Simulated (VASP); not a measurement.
Wanted: the native input for a VASP 6.6.1 run.

| Property | Result |
| --- | --- |
| Task | single point |
| Functional | r2SCAN |
| Potentials or basis | VASP PAW PBE potentials, release 64 (Sr_sv) |
| Cutoff | 550 eV |
| k mesh | 10 × 10 × 10 |
| Occupations | gaussian, width 0.05 eV |
| Spin | no spin polarisation |
| Dipole correction | no |
| Further INCAR settings | ALGO = Normal; EDIFF = 1e-06; NBANDS = 11 |

Crystal: Sr.

```
CELL_PARAMETERS angstrom
0.00000 3.07843 3.07843
3.07843 0.00000 3.07843
3.07843 3.07843 0.00000
ATOMIC_POSITIONS crystal
Sr 0.00000 0.00000 0.00000
```

This cell differs from its parent crystal: strained.

The input as run:

POSCAR

```
Sr
1.0
    0.0000000000      3.0784322710      3.0784322710
    3.0784322710      0.0000000000      3.0784322710
    3.0784322710      3.0784322710      0.0000000000
Sr
1
Direct
    0.0000000000      0.0000000000      0.0000000000
```

INCAR.step1

```
SYSTEM = Sr
ALGO = Normal
EDIFF = 1E-5
ENCUT = 550
GGA = PE
GGA_COMPAT = .FALSE.
ISMEAR = 0
LASPH = .TRUE.
LCHARG = .FALSE.
LREAL = .FALSE.
LWAVE = .TRUE.
NBANDS = 11
NELM = 120
PREC = Accurate
SIGMA = 0.05
```

INCAR.step2

```
SYSTEM = Sr
ALGO = Normal
EDIFF = 1E-6
ENCUT = 550
GGA_COMPAT = .FALSE.
ISIF = 2
ISMEAR = 0
ISTART = 1
LASPH = .TRUE.
LCHARG = .TRUE.
LELF = .TRUE.
LMIXTAU = .TRUE.
LREAL = .FALSE.
LVHAR = .TRUE.
LWAVE = .FALSE.
METAGGA = R2SCAN
NBANDS = 11
NELM = 120
PREC = Accurate
SIGMA = 0.05
```

KPOINTS

```
k-points
0
G
  10 10 10
  0 0 0
```

Potentials or basis: VASP PAW PBE potentials, release 64 (Sr_sv).

The run is started by

```sh
$ cat potpaw_PBE.64/Sr_sv/POTCAR > POTCAR
$ cp INCAR.step1 INCAR
$ mpirun -np 1 vasp_std > vasp.out
$ cp INCAR.step2 INCAR
$ mpirun -np 1 vasp_std > vasp.out
```

It gave:

| Item | Value |
| --- | --- |
| Pressure | -0.3 GPa |
| Band gap on the k mesh | zero (bands 5 and 6 overlap by 0.17 eV) |

Caveat: the cell differs from its parent crystal (strained); the PAW data sets were made with another functional, which shifts forces and pressure a little.

It took 2.2 min on 1 thread of Intel(R) Xeon(R) Platinum 8259CL CPU @ 2.50GHz (Skylake/Cascade Lake), with other jobs on the host, peak memory 0.22 GiB.
